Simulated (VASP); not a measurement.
Crystal: ZnO.

```
Zn O
1.0
     3.18420   -0.02554    0.00328
    -1.61422    2.77814    0.00570
     0.01067    0.02756   10.47393
Zn O
4 4
Cartesian
  0.0299 0.0395 0.0288
  0.0131 1.8502 2.5829
  0.0135 0.0320 5.3455
  1.5279 0.8913 7.8704
  -0.0613 -0.0914 1.9343
  0.0144 1.9001 4.6756
  -0.1118 0.0674 7.1617
  1.6551 0.8913 9.8445
```

* Program: VASP 6.6.1
* Task: relaxation of cell and atoms
* Functional: PBEsol
* Potentials or basis: VASP PAW PBE potentials, release 64 (Zn, O)
* Cutoff: 600 eV
* k mesh: 6 × 6 × 2
* Occupations: fermi-dirac, width 0.05 eV
* Spin: no spin polarisation

At the start: pressure 6.0 GPa; volume 11.53 Å³/atom.

Question: How do energy, volume and symmetry change on relaxing?

Answer: Over 22 steps the energy falls by 59.0 meV/atom and the volume is 11.84 Å³/atom (+2.7 %); space group P6_3mc (No. 186, to 0.05 Å).

Step by step:
```tsv
step	energy change (eV)	largest force (eV/Å)	pressure (GPa)	volume (Å³)
1	0.0000	2.2486	6.03	92.22
2	-0.3433	0.7002	-4.63	98.11
3	-0.4032	0.5221	-2.26	96.21
4	-0.4475	0.1668	0.33	94.41
5	-0.4475	0.1597	0.35	94.37
6	-0.4543	0.1233	0.11	94.56
7	-0.4584	0.2211	-0.31	94.86
8	-0.4630	0.1148	-0.11	94.73
9	-0.4645	0.0941	0.10	94.60
10	-0.4662	0.0596	0.03	94.65
11	-0.4667	0.0829	-0.02	94.69
12	-0.4679	0.0576	-0.01	94.69
13	-0.4690	0.0744	-0.01	94.71
14	-0.4700	0.0529	-0.02	94.70
15	-0.4708	0.0493	0.00	94.70
16	-0.4712	0.0340	0.00	94.70
17	-0.4713	0.0390	-0.01	94.70
18	-0.4715	0.0227	0.01	94.69
19	-0.4715	0.0195	0.02	94.69
20	-0.4716	0.0149	-0.01	94.71
21	-0.4716	0.0157	-0.02	94.72
22	-0.4717	0.0076	-0.02	94.69
```

Final structure:
```
CELL_PARAMETERS angstrom
3.22952 0.00079 0.00017
-1.61451 2.79519 -0.00006
-0.00046 -0.00109 10.48841
ATOMIC_POSITIONS crystal
Zn 0.99481 0.99734 0.00126
Zn 0.33099 0.66394 0.25142
Zn 0.99449 0.99935 0.50123
Zn 0.66147 0.33409 0.75141
O 0.99738 0.99720 0.18985
O 0.32798 0.66607 0.43961
O 0.99491 0.00075 0.68980
O 0.66134 0.33065 0.93963
```

Caveat: the PAW data sets were made with another functional, which shifts forces and pressure a little.

Cost: the PBEsol cell relaxation behind this (8 atoms in its input) needed 24 min of wall time on one MPI rank of Intel Xeon 6975P-C (Granite Rapids). The command was `mpirun -np 1 vasp_std > vasp.out`. The host was shared with other jobs.
